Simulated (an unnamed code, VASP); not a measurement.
## One calculation of Si8N, two programs

INCAR

```
SYSTEM = Si8N
ALGO     = Normal         ! electronic algorithm
EDIFF    = 1E-6           ! SCF threshold, eV
ENCUT    = 520            ! plane-wave cutoff, eV
GGA      = PE             ! functional
GGA_COMPAT= .False.      
ISIF     = 2              ! what is computed and relaxed
ISMEAR   = 0              ! smearing method
LASPH    = .True.         ! aspherical terms in the spheres
LCHARG   = .False.        ! write CHGCAR
LREAL    = .False.        ! projectors in reciprocal space
LWAVE    = .False.        ! write WAVECAR
NBANDS   = 28             ! bands
NELM     = 120            ! most SCF steps
PREC     = Accurate       ! precision mode
SIGMA    = 0.15           ! smearing width, eV
```

The input KPOINTS:

```
k-points
0
Gamma
  6 6 6
  0 0 0
```

Contents of POSCAR:

```
Si8N
1.0
    4.7218258405      2.7261474201      1.8874557466
   -4.7218258405      2.7261474201      1.8874557466
    0.0000000000     -5.4522948402      1.8874557466
Si N
8 1
Direct
    0.0198044603      0.7179030939      0.5216794332
    0.9801955397      0.2820969061      0.4783205668
    0.7140043589      0.7140043589      0.7140043589
    0.2820969061      0.4783205668      0.9801955397
    0.4783205668      0.9801955397      0.2820969061
    0.7179030939      0.5216794332      0.0198044603
    0.2859956411      0.2859956411      0.2859956411
    0.5216794332      0.0198044603      0.7179030939
    0.3845697605     -0.3116539002     -1.1468622063
```

Input for the unnamed code:

```yaml
crystal:
  lattice:
    - [4.7218258405, 2.7261474201, 1.8874557466]
    - [-4.7218258405, 2.7261474201, 1.8874557466]
    - [0.0, -5.4522948402, 1.8874557466]
  atoms:
    - { symbol: Si, position: [0.0198044603, 0.7179030939, 0.5216794332] }
    - { symbol: Si, position: [0.9801955397, 0.2820969061, 0.4783205668] }
    - { symbol: Si, position: [0.7140043589, 0.7140043589, 0.7140043589] }
    - { symbol: Si, position: [0.2820969061, 0.4783205668, 0.9801955397] }
    - { symbol: Si, position: [0.4783205668, 0.9801955397, 0.2820969061] }
    - { symbol: Si, position: [0.7179030939, 0.5216794332, 0.0198044603] }
    - { symbol: Si, position: [0.2859956411, 0.2859956411, 0.2859956411] }
    - { symbol: Si, position: [0.5216794332, 0.0198044603, 0.7179030939] }
    - { symbol: "N", position: [0.3845697605, -0.3116539002, -1.1468622063] }
basis:
  ecutwfc: 420
kpoints:
  mp_grid: { grid: [6, 6, 6] }
hamiltonian:
  xc: pbe
  pseudopotentials: { kind: paw, paw: { folder: soft_1 } }
scf:
  occupations: { method: gaussian, width: 0.15 }
output:
  forces: true
  stress: true
  eigenvalues: true
  write_density: true
  write_potential: true
  elf: true
  volumetric_format: npy
```

Alike in both runs: task single point; functional PBE; k mesh 6 × 6 × 6; occupations gaussian, width 0.15 eV; no spin polarisation.

|  | VASP | unnamed code |
| --- | --- | --- |
| version | VASP 6.6.1 | unnamed code |
| potentials or method | VASP PAW PBE potentials, release 64 (Si, N) | scalar-relativistic, plane waves, PAW |
| plane-wave cutoff (eV) | 520 | 420 |
| valence electrons in the cell | 37 | 37 |

```tsv
	VASP	unnamed code	unnamed code less VASP
gap on the k mesh at the Fermi level (eV)	none	none	-
pressure (GPa)	5.7	5.8	+0.09
traceless stress, the component that is largest in VASP (GPa)	3.74	3.72	-0.020
rms of the force components (eV/Å)	1.119	1.115	-0.0048
```

Atom by atom the forces differ by 0.007 eV/Å (rms over components). A gap of «none» marks a metal or a gap that the smearing closes.

Cost of the runs:

- unnamed code: 15 s of wall time on 4 threads of an Arm Neoverse V1, started by `dft run input.yaml --threads 4 --pin off --max-ram 8192MiB --backend cpu --events-out ev --progress --plain --runs-dir out`.

Each time is that of a single run on a shared host, so it is rough. A time includes anything else that the run computed. The unnamed code was a development build.
